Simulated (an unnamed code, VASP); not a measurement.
**PbSe in VASP and in the unnamed code**

File INCAR:

```
PREC = Accurate ; ENCUT = 520
EDIFF = 1E-6 ; ISMEAR = 0
SIGMA = 0.05 ; LREAL = False
LASPH = True ; NELM = 100
ALGO = Normal ; ISIF = 2
LWAVE = False ; LCHARG = False
GGA = PS ; NBANDS = 17
```

Contents of KPOINTS:

```
regular mesh
0
Gamma
  10 10 10
```

File POSCAR:

```
PbSe
1.0
    0.0000000000      3.0514720916      3.0514720916
    3.0514720916      0.0000000000      3.0514720916
    3.0514720916      3.0514720916      0.0000000000
Pb Se
1 1
Direct
    0.5000000000      0.5000000000      0.5000000000
   -0.0081927670      0.0081927670      0.0081927670
```

Input for the unnamed code:

```yaml
crystal:
  lattice:
    - [0.0, 3.0514720916, 3.0514720916]
    - [3.0514720916, 0.0, 3.0514720916]
    - [3.0514720916, 3.0514720916, 0.0]
  atoms:
    - { symbol: Pb, position: [0.5, 0.5, 0.5] }
    - { symbol: Se, position: [-0.008192767, 0.008192767, 0.008192767] }
basis:
  ecutwfc: 420
  ecutrho_ratio: 4
kpoints:
  mp_grid: { grid: [10, 10, 10] }
hamiltonian:
  xc: pbesol
scf:
  occupations: { method: gaussian, width: 0.05 }
output:
  forces: true
  stress: true
  eigenvalues: true
```

Alike in both runs: task single point; functional PBEsol; k mesh 10 × 10 × 10; occupations gaussian, width 0.05 eV; no spin polarisation.

```csv
,VASP,unnamed code
version,VASP 6.6.1,unnamed code
potentials or method,"VASP PAW PBE potentials, release 64 (Pb_d, Se)","scalar-relativistic, plane waves, PAW"
plane-wave cutoff (eV),520,420
valence electrons in the cell,20,30
```

The unnamed code gave:

```
gap on the k mesh at the Fermi level (eV)                     : 0.22
least direct gap on the mesh (eV)                             : 0.22
pressure (GPa)                                                : 0.0
traceless stress, the component that is largest in VASP (GPa) : 0.07
rms of the force components (eV/Å)                            : 0.015
```

**Question.** Estimate VASP's values.

**Answer.** gap on the k mesh at the Fermi level (eV): 0.23; least direct gap on the mesh (eV): 0.23; pressure (GPa): 0.0; traceless stress, the component that is largest in VASP (GPa): 0.07; rms of the force components (eV/Å): 0.015.

VASP's potentials were made for PBE, not for PBEsol. Atom by atom the forces differ by 0.001 eV/Å (rms over components). VASP's potentials hold 20 valence electrons a cell and the unnamed code's 30, so a difference there can come from the potentials and not from the codes.

Spin-orbit coupling is off throughout.
